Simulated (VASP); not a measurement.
# HgH (P6_3/mmc) in VASP: notebook

HgH is run at these levels: PBE; tasks: relaxation of cell and atoms.

All numbers are computed with VASP 6.6.1; they aren't measurements. Logs are shortened: lines on timing, memory, paths and dates and some standing lists are left out, and cuts for length are marked.

### Step 1. The cell of the first run

It takes space group P6_3/mmc (No. 194, hexagonal). Conventional cell: a = 3.302 Å, b = 3.302 Å, c = 15.273 Å, α = 90.00°, β = 90.00°, γ = 120.00°. Hg (site symmetry -3m) has 6 H at 2.11 Å within 2.8 Å. Hg (site symmetry -6m2) has 12 Hg at 3.30 to 4.27 Å and 6 H at 3.49 Å within 4.3 Å. Within 2.8 Å of H (site symmetry 3m) lie 3 Hg at 2.11 Å and 3 H at 2.62 Å.

### Step 2. Relaxation of cell and atoms, PBE

The input, INCAR:

```
SYSTEM = HgH
  ALGO = Normal
  EDIFF = 1E-6
  EDIFFG = -0.025
  ENCUT = 600
  GGA = PE
  IBRION = 2
  ISIF = 3
  ISMEAR = 0
  LASPH = .TRUE.
  LCHARG = .FALSE.
  LREAL = .FALSE.
  LWAVE = .FALSE.
  NELM = 100
  NSW = 90
  PREC = Accurate
  SIGMA = 0.02
```

The input, KPOINTS:

```
k-points
0
G
  12 12 2
  0 0 0
```

The input, POSCAR:

```
HgH
1.0
    3.3021271505      0.0000000000      0.0000000000
   -1.6510635752      2.8597259988      0.0000000000
    0.0000000000      0.0000000000     15.2726651142
Hg H
4 4
Direct
    0.0000000000      0.0000000000      0.0000000000
    0.3333333333      0.6666666667      0.2500000000
    0.0000000000      0.0000000000      0.5000000000
    0.6666666667      0.3333333333      0.7500000000
    0.6666666667      0.3333333333      0.4410922783
    0.3333333333      0.6666666667      0.5589077217
    0.3333333333      0.6666666667      0.9410922783
    0.6666666667      0.3333333333      0.0589077217
```

Potentials or basis: VASP PAW PBE potentials, release 64 (Hg, H).

On the command line:

```sh
cat potpaw_PBE.64/Hg/POTCAR potpaw_PBE.64/H/POTCAR > POTCAR
mpirun -np 1 vasp_std > vasp.out
```

OUTCAR:

```text
SYSTEM = HgH
   EDIFF = 1E-6
   EDIFFG = -0.025
   ENCUT = 600
   GGA = PE
   IBRION = 2
   ISIF = 3
   ISMEAR = 0
   LASPH = .TRUE.
   LREAL = .FALSE.
   NELM = 100
   NSW = 90
   PREC = Accurate

 ion  position               nearest neighbor table
   1  0.000  0.000  0.000-   7 2.11   8 2.11   7 2.11   8 2.11   8 2.11   7 2.11
   2  0.333  0.667  0.250-
   3  0.000  0.000  0.500-   5 2.11   6 2.11   6 2.11   5 2.11   5 2.11   6 2.11
   4  0.667  0.333  0.750-
   5  0.667  0.333  0.441-   3 2.11   3 2.11   3 2.11
   6  0.333  0.667  0.559-   3 2.11   3 2.11   3 2.11
   7  0.333  0.667  0.941-   1 2.11   1 2.11   1 2.11
   8  0.667  0.333  0.059-   1 2.11   1 2.11   1 2.11

  LATTYP: Found a hexagonal cell.
 ALAT       =     3.3021271505
 C/A-ratio  =     4.6250990401

  Lattice vectors:

 A1 = (   3.3021271505,   0.0000000000,   0.0000000000)
 A2 = (  -1.6510635752,   2.8597259988,   0.0000000000)
 A3 = (   0.0000000000,   0.0000000000,  15.2726651142)

Analysis of symmetry for initial positions (statically):
=====================================================================
 Subroutine PRICEL returns:
 Original cell was already a primitive cell.

 Routine SETGRP: Setting up the symmetry group for a
 hexagonal supercell.

 Subroutine GETGRP returns: Found 24 space group operations
 (whereof 12 operations were pure point group operations)
 out of a pool of 24 trial point group operations.

The static configuration has the point symmetry D_3d.
 The point group associated with its full space group is D_6h.

Analysis of symmetry for dynamics (positions and initial velocities):
=====================================================================
 Subroutine PRICEL returns:
 Original cell was already a primitive cell.

 Routine SETGRP: Setting up the symmetry group for a
 hexagonal supercell.

 Subroutine GETGRP returns: Found 24 space group operations
 (whereof 12 operations were pure point group operations)
 out of a pool of 24 trial point group operations.

The dynamic configuration has the point symmetry D_3d.
 The point group associated with its full space group is D_6h.

 Subroutine INISYM returns: Found 24 space group operations
 (whereof 12 operations are pure point group operations),
 and found     1 'primitive' translations

----------------------------------------------------------------------------------------

                                     Primitive cell

  volume of cell :     144.2225

  direct lattice vectors                    reciprocal lattice vectors
     3.302127151  0.000000000  0.000000000     0.302835098  0.174841925  0.000000000
    -1.651063575  2.859725999  0.000000000     0.000000000  0.349683851  0.000000000
     0.000000000  0.000000000 15.272665114     0.000000000  0.000000000  0.065476457

  length of vectors
     3.302127151  3.302127150 15.272665114     0.349683851  0.349683851  0.065476457

  position of ions in fractional coordinates (direct lattice)
     0.000000000  0.000000000  0.000000000
     0.333333333  0.666666667  0.250000000
     0.000000000  0.000000000  0.500000000
     0.666666667  0.333333333  0.750000000
     0.666666667  0.333333333  0.441092278
     0.333333333  0.666666667  0.558907722
     0.333333333  0.666666667  0.941092278
     0.666666667  0.333333333  0.058907722

  ion indices of the primitive-cell ions
   primitive index   ion index
                 1           1
                 2           2
                 3           3
                 4           4
                 5           5
                 6           6
                 7           7
                 8           8

----------------------------------------------------------------------------------------

 KPOINTS: k-points

Automatic generation of k-mesh.
 Grid dimensions read from file:
 generate k-points for:   12   12    2

 Generating k-lattice:

  Cartesian coordinates                     Fractional coordinates (reciprocal lattice)
     0.025236258  0.014570160  0.000000000     0.083333333  0.000000000  0.000000000
     0.000000000  0.029140321  0.000000000     0.000000000  0.083333333  0.000000000
     0.000000000  0.000000000  0.032738228     0.000000000  0.000000000  0.500000000

  Length of vectors
     0.029140321  0.029140321  0.032738228

  Shift w.r.t. Gamma in fractional coordinates (k-lattice)
     0.000000000  0.000000000  0.000000000

 Subroutine IBZKPT returns following result:
 ===========================================

 Found     38 irreducible k-points:

 Following reciprocal coordinates:
            Coordinates               Weight
  0.000000  0.000000  0.000000      1.000000
  0.083333  0.000000  0.000000      6.000000
  0.166667  0.000000  0.000000      6.000000
  0.250000  0.000000  0.000000      6.000000
  0.333333  0.000000  0.000000      6.000000
  0.416667  0.000000  0.000000      6.000000
[... 16 lines left out ...]
  0.250000  0.000000  0.500000      6.000000
  0.333333  0.000000  0.500000      6.000000
 [... further k-points ...]
   k-points           NKPTS =     38   k-points in BZ     NKDIM =     38   number of bands    NBANDS=     31
   number of dos      NEDOS =    301   number of ions     NIONS =      8
   total plane-waves  NPLWV =  98784
   dimension x,y,z NGX =    28 NGY =   28 NGZ =  126
   dimension x,y,z NGXF=    56 NGYF=   56 NGZF=  252
   ions per type =               4   4
   NGX,Y,Z   is equivalent  to a cutoff of  14.10, 14.10, 13.72 a.u.
   NGXF,Y,Z  is equivalent  to a cutoff of  28.19, 28.19, 27.43 a.u.
 SYSTEM =  HgH
   PREC   = accura    normal or accurate (medium, high low for compatibility)
   ISTART =      0    job   : 0-new  1-cont  2-samecut
   ICHARG =      2    charge: 1-file 2-atom 10-const
   ISPIN  =      1    spin polarized calculation?
   LNONCOLLINEAR =      F non collinear calculations
   LSORBIT =      F    spin-orbit coupling
   LASPH  =      T    aspherical Exc in radial PAW
   ENCUT  =  600.0 eV  44.10 Ry    6.64 a.u.   6.60  6.60 30.50*2*pi/ulx,y,z
   NELM   =    100;   NELMIN=  2; NELMDL= -5     # of ELM steps
   EDIFF  = 0.1E-05   stopping-criterion for ELM
   LREAL  =      F    real-space projection
   EDIFFG = -.3E-01   stopping-criterion for IOM
   NSW    =     90    number of steps for IOM
   IBRION =      2    ionic relax: 0-MD 1-quasi-New 2-CG
   NFREE  =      1    steps in history (QN), initial steepest desc. (CG)
   ISIF   =      3    stress and relaxation
   ISYM   =      2    0-nonsym 1-usesym 2-fastsym
   POTIM  = 0.5000    time-step for ionic-motion
   TEBEG  =    0.0;   TEEND  =   0.0 temperature during run
   PSTRESS=    0.0 pullay stress
   NELECT =      52.0000    total number of electrons
   NUPDOWN=      -1.0000    fix difference up-down
   EMIN   =  10.00;   EMAX   =-10.00  energy-range for DOS
   EFERMI =   0.00;   METHOD = LEGACY
   ISMEAR =     0;   SIGMA  =   0.02  broadening in eV -4-tet -1-fermi 0-gaus
   EFERMI_NEDOS =   21; number of points for ismear=-14 and -15
   IALGO  =     38    algorithm
   IMIX   =      4    mixing-type and parameters
     AMIX     =   0.40;   BMIX     =  1.00
     AMIX_MAG =   1.60;   BMIX_MAG =  1.00
  volume/ion in A,a.u.               =      18.03       121.66
  Fermi-wavevector in a.u.,A,eV,Ry     =   1.165194  2.201898 18.472320  1.357677
  Thomas-Fermi vector in A             =   2.301723
   LORBIT       =      0    0 simple, 1 ext, 2 COOP (PROOUT), +10 PAW based schemes
   GGA     = PE    functional components
   LHFCALC =     F    Hartree Fock is set to
   AEXX    =    0.0000 exact exchange contribution
   IVDW    =     0    specifies the selected vdW correction
   LEPSILON=     F    determine dielectric tensor
   LRPA    =     F    only Hartree local field effects (RPA)
 conjugate gradient relaxation of ions
 non-spin polarized calculation
 Gauss-broadening in eV      SIGMA  =   0.02
  energy-cutoff  :      600.00
  volume of cell :      144.22
 maximum number of plane-waves:      4886
 NGX is ok and might be reduce to    28

--------------------------------------- Ionic step        1  -------------------------------------------

 number of electron      52.0000001 magnetization

 Free energy of the ion-electron system (eV)
  ---------------------------------------------------
  ext. energy  EPLUGINS =         0.00000000
  ---------------------------------------------------
  free energy    TOTEN  =        -9.99624379 eV

  energy without entropy =       -9.99624379  energy(sigma->0) =       -9.99624379

------------------------ aborting loop because EDIFF is reached ----------------------------------------

  FORCE on cell =-STRESS in cart. coord.  units (eV):
  Direction    XX          YY          ZZ          XY          YZ          ZX
  --------------------------------------------------------------------------------------
  -------------------------------------------------------------------------------------
  Total        0.3839651      0.3839651      0.6359394      0.0000000     -0.0000000      0.0000000
  in kB        4.2654933      4.2654933      7.0646931      0.0000000     -0.0000000      0.0000000
  external PRESSURE =       5.1985599 kB  Pullay stress =       0.0000000 kB
[... 195 lines left out ...]
  energy  without entropy=      -10.0046371216  energy(sigma->0) =      -10.00463712

--------------------------------------- Ionic step        6  -------------------------------------------

 number of electron      51.9999995 magnetization

 Free energy of the ion-electron system (eV)
  ---------------------------------------------------
  ext. energy  EPLUGINS =         0.00000000
  ---------------------------------------------------
  free energy    TOTEN  =       -10.00713935 eV

  energy without entropy =      -10.00713935  energy(sigma->0) =      -10.00713935

 E-fermi :   0.1973     XC(G=0):  -9.0468

 val. band max:        0.1122423744   @ k =   0.3333   0.2500   0.0000
 cond. band min:       0.2821391072   @ k =   0.3333   0.2500   0.0000
 fundamental gap:      0.1698967328
 Fermi energy:         0.1972730120

 k-point     1 :       0.0000    0.0000    0.0000
  band No.  band energies     occupation
      1      -9.1224      2.00000
      2      -9.1062      2.00000
      3      -6.7130      2.00000
      4      -6.7130      2.00000
      5      -6.7130      2.00000
      6      -6.7130      2.00000
[... 805 lines left out ...]
     30       4.5596      0.00000
     31       5.0523      0.00000

 [... further k-points ...]

------------------------ aborting loop because EDIFF is reached ----------------------------------------

  FORCE on cell =-STRESS in cart. coord.  units (eV):
  Direction    XX          YY          ZZ          XY          YZ          ZX
  --------------------------------------------------------------------------------------
  -------------------------------------------------------------------------------------
  Total        0.0132920      0.0132920      0.0550100      0.0000000      0.0000000      0.0000000
  in kB        0.1447519      0.1447519      0.5990680      0.0000000      0.0000000      0.0000000
  external PRESSURE =       0.2961906 kB  Pullay stress =       0.0000000 kB
[... 23 lines left out ...]
  FREE ENERGIE OF THE ION-ELECTRON SYSTEM (eV)
  ---------------------------------------------------
  free  energy   TOTEN  =       -10.0071393475 eV

  energy  without entropy=      -10.0071393475  energy(sigma->0) =      -10.00713935

 reached required accuracy - stopping structural energy minimisation
```

Run time: 15 min. Hardware: 1 thread of Intel Xeon 8259CL, shared host; peak memory 0.42 GiB.

Results:

```
Free energy                           : -10.0071 eV
Relaxed volume                        : 18.39 Å³/atom
Relaxed cell                          : a = 3.298 Å, b = 3.298 Å, c = 15.617 Å, α = 90.00°, β = 90.00°, γ = 120.00°
Space group after relaxing (to 0.1 Å) : P6_3/mmc (No. 194)
Energy gained by relaxing             : 1.4 meV/atom
Ionic steps                           : 6
Pressure after relaxing               : 0.0 GPa
Largest force after relaxing          : 0.012 eV/Å
Band gap on the k mesh                : 0.17 eV
```

Forces in eV/Å, atoms in the order of the input:
```
Hg   0.000  0.000  0.000
Hg   0.000  0.000  0.000
Hg   0.000  0.000  0.000
Hg   0.000  0.000  0.000
H    0.000  0.000  0.012
H    0.000  0.000 -0.012
H    0.000  0.000  0.012
H    0.000  0.000 -0.012
```

The path:
| step | energy change (eV) | largest force (eV/Å) | pressure (GPa) | volume (Å³) |
| --- | --- | --- | --- | --- |
| 1 | 0.0000 | 0.0955 | 0.52 | 144.22 |
| 2 | -0.0046 | 0.0607 | 0.21 | 145.45 |
| 3 | -0.0063 | 0.0288 | -0.08 | 146.59 |
| 4 | -0.0064 | 0.0228 | -0.13 | 146.82 |
| 5 | -0.0084 | 0.0142 | -0.09 | 146.90 |
| 6 | -0.0109 | 0.0120 | 0.03 | 147.12 |

Final structure:
```cif
data_structure
_symmetry_space_group_name_H-M 'P 1'
_symmetry_Int_Tables_number 1
_cell_length_a 3.2982
_cell_length_b 3.2982
_cell_length_c 15.6169
_cell_angle_alpha 90.000
_cell_angle_beta 90.000
_cell_angle_gamma 120.000
_cell_volume 147.12
loop_
_atom_site_label
_atom_site_type_symbol
_atom_site_fract_x
_atom_site_fract_y
_atom_site_fract_z
_atom_site_occupancy
Hg1 Hg 0.00000 0.00000 0.00000 1
Hg2 Hg 0.33333 0.66667 0.25000 1
Hg3 Hg 0.00000 0.00000 0.50000 1
Hg4 Hg 0.66667 0.33333 0.75000 1
H1 H 0.66667 0.33333 0.43967 1
H2 H 0.33333 0.66667 0.56033 1
H3 H 0.33333 0.66667 0.93967 1
H4 H 0.66667 0.33333 0.06033 1
```

Caveat: spin-orbit coupling is left out, which moves the levels of the heavy elements. A k mesh can miss the band edges.

[end of part 1 of 2]
